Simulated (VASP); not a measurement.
A run of VASP 6.6.1 is set up as follows.

The input INCAR:

```
  PREC = Accurate
  ENCUT = 600
  EDIFF = 1E-6
  ISMEAR = 0
  SIGMA = 0.1
  LREAL = False
  LASPH = True
  NELM = 200
  ALGO = Normal
  ISIF = 2
  LWAVE = False
  LCHARG = True
  ISPIN = 2
  MAGMOM = 0 1 1
  LORBIT = 11
  GGA = PE
  IVDW = 12
  LELF = True
  LVHAR = True
  NBANDS = 16
  GGA_COMPAT = False
```

Contents of KPOINTS:

```
regular mesh
0
Gamma
  6 6 4
```

File POSCAR:

```
HC2
1.0
    2.7245212540      0.0000000000      0.0000000000
    0.0000000000      2.7245212540      0.0000000000
    0.0000000000      0.0000000000      4.0103798031
H C
1 2
Direct
    0.5000000000      0.5000000000      0.0000000000
    0.5000000000      0.5000000000      0.3416132415
    0.5000000000      0.5000000000      0.6583867585
```

Potentials or basis: VASP PAW PBE potentials, release 64 (H, C).

Launch:

```console
$ cat potpaw_PBE.64/H/POTCAR potpaw_PBE.64/C/POTCAR > POTCAR
$ mpirun -np 1 vasp_std > vasp.out
```

Problem. Estimate the largest force.

Solution. 0.106 eV/Å.

Problem. Estimate the pressure.

Solution. -0.4 GPa.

Problem. What does it give for the net moment?

Solution. 0.00 μB per cell.

Forces on the atoms (eV/Å):
```
H    0.000  0.000  0.000
C    0.000  0.000 -0.106
C    0.000  0.000  0.106
```

Caveat: the k points lie up to 0.39 Å⁻¹ apart.

The PBE+D3(BJ) single point behind this (3 atoms in its input) took 24 s of wall time on one MPI rank of Intel Xeon (Emerald Rapids). The host was shared with other jobs.
